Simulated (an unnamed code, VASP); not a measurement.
## SiO2: VASP beside the unnamed code

Contents of INCAR:

```
PREC = Accurate
ENCUT = 600
EDIFF = 1E-6
ISMEAR = 0
SIGMA = 0.02
LREAL = F
LASPH = T
NELM = 100
ALGO = Normal
ISIF = 3
LWAVE = F
LCHARG = F
GGA = PE
IVDW = 12
IBRION = 2
NSW = 70
EDIFFG = -0.005
```

File KPOINTS:

```
Automatic mesh
0
Gamma
  6 6 4
```

Contents of POSCAR:

```
SiO2
1.0
    5.0836993150      0.0000000000      0.0000000000
    0.0000000000      5.0836993150      0.0000000000
    0.0000000000      0.0000000000      7.1008769347
Si O
4 8
Direct
    0.2938575805      0.2938575805      0.0000000000
    0.2061424195      0.7938575805      0.2500000000
    0.7061424195      0.7061424195      0.5000000000
    0.7938575805      0.2061424195      0.7500000000
    0.2411801009      0.0934526401      0.1742257551
    0.4065473599      0.7411801009      0.4242257551
    0.7588198991      0.9065473599      0.6742257551
    0.5934526401      0.2588198991      0.9242257551
    0.7411801009      0.4065473599      0.5757742449
    0.9065473599      0.7588198991      0.3257742449
    0.2588198991      0.5934526401      0.0757742449
    0.0934526401      0.2411801009      0.8257742449
```

Input for the unnamed code:

```yaml
crystal:
  lattice:
    - [5.083699315, 0.0, 0.0]
    - [0.0, 5.083699315, 0.0]
    - [0.0, 0.0, 7.1008769347]
  atoms:
    - { symbol: Si, position: [0.2938575805, 0.2938575805, 0.0] }
    - { symbol: Si, position: [0.2061424195, 0.7938575805, 0.25] }
    - { symbol: Si, position: [0.7061424195, 0.7061424195, 0.5] }
    - { symbol: Si, position: [0.7938575805, 0.2061424195, 0.75] }
    - { symbol: O, position: [0.2411801009, 0.0934526401, 0.1742257551] }
    - { symbol: O, position: [0.4065473599, 0.7411801009, 0.4242257551] }
    - { symbol: O, position: [0.7588198991, 0.9065473599, 0.6742257551] }
    - { symbol: O, position: [0.5934526401, 0.2588198991, 0.9242257551] }
    - { symbol: O, position: [0.7411801009, 0.4065473599, 0.5757742449] }
    - { symbol: O, position: [0.9065473599, 0.7588198991, 0.3257742449] }
    - { symbol: O, position: [0.2588198991, 0.5934526401, 0.0757742449] }
    - { symbol: O, position: [0.0934526401, 0.2411801009, 0.8257742449] }
basis:
  ecutwfc: 420
kpoints:
  mp_grid: { grid: [6, 6, 4] }
hamiltonian:
  xc: pbe
  dispersion: d3bj
scf:
  occupations: { method: gaussian, width: 0.02 }
output:
  forces: true
  stress: true
  eigenvalues: true
relax:
  adjacent_minimum: "off"
  f_tol: 0.005
  max_steps: 50
  cell: { stress_tol: 0.05 }
```

Alike in both runs: task relaxation of cell and atoms; functional PBE; dispersion D3(BJ); k mesh 6 × 6 × 4; occupations gaussian, width 0.02 eV; no spin polarisation.

```csv
,VASP,unnamed code
version,VASP 6.6.1,unnamed code
potentials or method,"VASP PAW PBE potentials, release 64 (Si, O)","scalar-relativistic, plane waves, PAW"
plane-wave cutoff (eV),600,420
valence electrons in the cell,64,64
```

|  | VASP | unnamed code | unnamed code less VASP |
| --- | --- | --- | --- |
| gap on the k mesh at the Fermi level, each at its own relaxed structure (eV) | 5.67 | 5.65 | -0.022 |
| relaxed volume (Å³/atom) | 13.68 | 13.88 | +0.202 |
| relaxed length of the cell vector where the two differ most in proportion (Å) | 6.776 | 6.816 | +0.0397 |

Run times:

- unnamed code: 26 s of wall time on 4 threads of an AMD EPYC 9R45 (Zen 5), started by `dft run input.yaml --threads 4 --pin off --max-ram 10240MiB --backend cpu --events-out ev --progress --plain --runs-dir out`.

Each run was timed once on a shared host, so it is rough. The unnamed code's time covers its whole relaxation, of 12 steps. The unnamed code was a development build.
